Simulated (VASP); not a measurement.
Write the native input for VASP 6.6.1 that does the following.

| Item | Value |
| --- | --- |
| Task | single point |
| Functional | LDA |
| Potentials or basis | VASP PAW LDA potentials, release 64 (Mg, O) |
| Cutoff | 520 eV |
| k mesh | 9 × 9 × 1 |
| Occupations | gaussian, width 0.02 eV |
| Spin | no spin polarisation |
| Dipole correction | yes |
| Further INCAR settings | ALGO = Normal; EDIFF = 1e-06; NBANDS = 11; NELMDL = -8 |

The structure of MgO lies in POSCAR:

```
MgO
1.0
    3.3330000000      0.0000000000      0.0000000000
   -1.6665000000      2.8864626708      0.0000000000
    0.0000000000      0.0000000000     28.0000000000
Mg O
1 1
Direct
    0.3333333333      0.6666666667      0.5025535714
    0.6666666667      0.3333333333      0.4974464286
```

The input as run:

INCAR

```
SYSTEM = MgO
PREC     = Accurate       ! precision mode
ENCUT    = 520            ! plane-wave cutoff, eV
EDIFF    = 1E-6           ! SCF threshold, eV
ISMEAR   = 0              ! smearing method
SIGMA    = 0.02           ! smearing width, eV
LREAL    = .FALSE.        ! projectors in reciprocal space
LASPH    = .TRUE.         ! aspherical terms in the spheres
NELM     = 120            ! most SCF steps
ALGO     = Normal         ! electronic algorithm
ISIF     = 2              ! what is computed and relaxed
LWAVE    = .FALSE.        ! write WAVECAR
LCHARG   = .FALSE.        ! write CHGCAR
LDIPOL   = .TRUE.       
IDIPOL   = 3            
DIPOL    = 0.5 0.5 0.500
GGA      = CA             ! functional
NBANDS   = 11             ! bands
GGA_COMPAT= .FALSE.      
NELMDL   = -8
```

KPOINTS

```
regular mesh
0
G
  9 9 1
  0 0 0
```

Potentials or basis: VASP PAW LDA potentials, release 64 (Mg, O).

Command:

```console
$ cat potpaw_LDA.64/Mg/POTCAR potpaw_LDA.64/O/POTCAR > POTCAR
$ mpirun -np 1 vasp_std > vasp.out
```

Results of the run:

```json
{"Largest force": "0.797 eV/Å", "Band gap on the k mesh": "3.09 eV, indirect (least direct gap 3.44 eV)"}
```

Wall time 72 s on 1 thread of AMD EPYC 7R43 64-Core Processor (Zen 3), with other jobs on the host, peak memory 0.29 GiB.
